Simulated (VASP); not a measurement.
**TaAs: single point with PBE**

Crystal: TaAs.

```
Ta As
1.0
    -1.75625    1.75625    5.86794
     1.75625   -1.75625    5.86794
     1.68738    1.68738   -5.86794
Ta As
2 2
Direct
  0.49989 0.49989 0.00000
  0.24989 0.74989 0.50000
  0.08271 0.08271 0.00000
  0.83271 0.33271 0.50000
```

- Program: VASP 6.6.1
- Task: single point
- Functional: PBE
- Potentials or basis: VASP PAW PBE potentials, release 64 (Ta_pv, As)
- Cutoff: 520 eV
- k mesh: 9 × 9 × 9
- Occupations: fermi-dirac, width 0.05 eV
- Spin: no spin polarisation
- Dipole correction: no
- Further INCAR settings: ALGO = Normal; EDIFF = 1e-07; NBANDS = 24

```
Pressure               : 3.1 GPa
Band gap on the k mesh : zero (filled and empty bands touch)
```

Stress tensor (GPa, compression positive):
```
3.54 7.43 0.00
7.43 3.54 0.00
0.00 0.00 2.20
```

Levels at points of the mesh, in eV from the Fermi level:
| k point | band 14 | band 15 | band 16 | band 17 | band 18 | band 19 |
| --- | --- | --- | --- | --- | --- | --- |
| (0.00, 0.00, 0.00) | -1.95 | -1.82 | -1.42 | 0.87 | 1.53 | 2.33 |

Wall time 9.9 min on 1 thread of Intel(R) Xeon(R) 6975P-C (Granite Rapids), on a shared host, peak memory 0.43 GiB.

Caveat: the cell stands under pressure; spin-orbit coupling is left out, which moves the levels of the heavy elements.
